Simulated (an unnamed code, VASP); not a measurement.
**One calculation of Co3Sn2, two programs**

```xyz
5
Lattice="4.2230 0.0000 0.0000 -2.1115 3.6572 0.0000 0.0000 0.0000 5.0669" Properties=species:S:1:pos:R:3 pbc="T T T"
Co    0.0000    0.0000    3.7817
Co    0.0000    0.0000    1.2852
Co    2.1115    1.2191    0.0000
Sn    2.1115    1.2191    2.5334
Sn    0.0000    2.4381    0.0000
```

Alike in both runs: task relaxation of cell and atoms; functional PBEsol; k mesh 3 × 3 × 2; occupations gaussian, width 0.1 eV; collinear spin.

|  | VASP | unnamed code |
| --- | --- | --- |
| version | VASP 6.6.1 | unnamed code |
| potentials or method | VASP PAW PBE potentials, release 64 (Co, Sn_d) | scalar-relativistic, plane waves, PAW |
| plane-wave cutoff (eV) | 600 | 420 |
| valence electrons in the cell | 55 | 79 |

```tsv
	VASP	unnamed code	unnamed code less VASP
gap on the k mesh at the Fermi level, each at its own relaxed structure (eV)	none	none	-
net moment per atom (μB)	0.74	0.74	+0.001
size of the moment on the site where the two differ most (μB)	0.04	0.02	-0.026
relaxed volume (Å³/atom)	15.17	15.18	+0.008
relaxed length of the cell vector where the two differ most in proportion (Å)	4.172	4.173	+0.0016
```

VASP's potentials were made for PBE, not for PBEsol. Site moments also hang on the region over which each program counts them. A gap of «none» marks a metal or a gap that the smearing closes. VASP's potentials hold 55 valence electrons a cell and the unnamed code's 79, so a difference there can come from the potentials and not from the codes.

The k mesh is coarse, so the values compare programs but aren't converged.

How long it took:

- unnamed code: 68 s of wall time on 1 thread of an Intel Xeon at 2.5 GHz (Skylake/Cascade Lake), started by `dft run input.yaml --threads 1 --pin off --max-ram 2560MiB --backend cpu --events-out ev --progress --plain --runs-dir out`.

Each run was timed once on a host shared with other jobs, which can slow it. The unnamed code's time covers its whole relaxation, of 5 steps. The unnamed code was a development build. These times show the scale of the cost.
